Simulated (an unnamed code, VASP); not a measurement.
**One calculation of BaF2, two programs**

```
Ba F
1.0
     0.00000    3.14084    3.14084
     3.14084    0.00000    3.14084
     3.14084    3.14084    0.00000
Ba F
1 2
Direct
  0.00000 0.00000 0.00000
  0.25000 0.25000 0.25000
  0.75000 0.75000 0.75000
```

Change from the starting cell: volume scaled by 1.04, PAW files.

Alike in both runs: task electric field gradients; functional LDA; k mesh 8 × 8 × 8; occupations fermi-dirac, width 0.01 eV; no spin polarisation.

|  | VASP | unnamed code |
| --- | --- | --- |
| version | VASP 6.6.1 | unnamed code |
| potentials or method | VASP PAW LDA potentials, release 64 (Ba_sv, F_h) | PAW with the unnamed code's default frozen-core files, scalar-relativistic |
| plane-wave cutoff (eV) | 1010 | 420 |
| valence electrons in the cell | 24 | 24 |

VASP gave:

```
gap on the k mesh at the Fermi level (eV) : 6.23
```

**Question.** What did the unnamed code give for the same quantities?

**Answer.** gap on the k mesh at the Fermi level (eV): 6.29.

LDA's correlation is that of Perdew and Zunger in VASP and of Perdew and Wang (1992) in the unnamed code.

Spin-orbit coupling is off throughout.

Time and hardware:

- unnamed code: 4.1 s of wall time on 1 thread of an Arm Neoverse V1, started by `dft run input.yaml --threads 1 --pin off --max-ram 4096MiB --backend cpu --events-out ev --progress --plain --runs-dir out`.

Each time is that of a single run on a host shared with other jobs, which can slow it. A run may also have computed things that aren't shown. The unnamed code was a development build. These times show the scale of the cost.
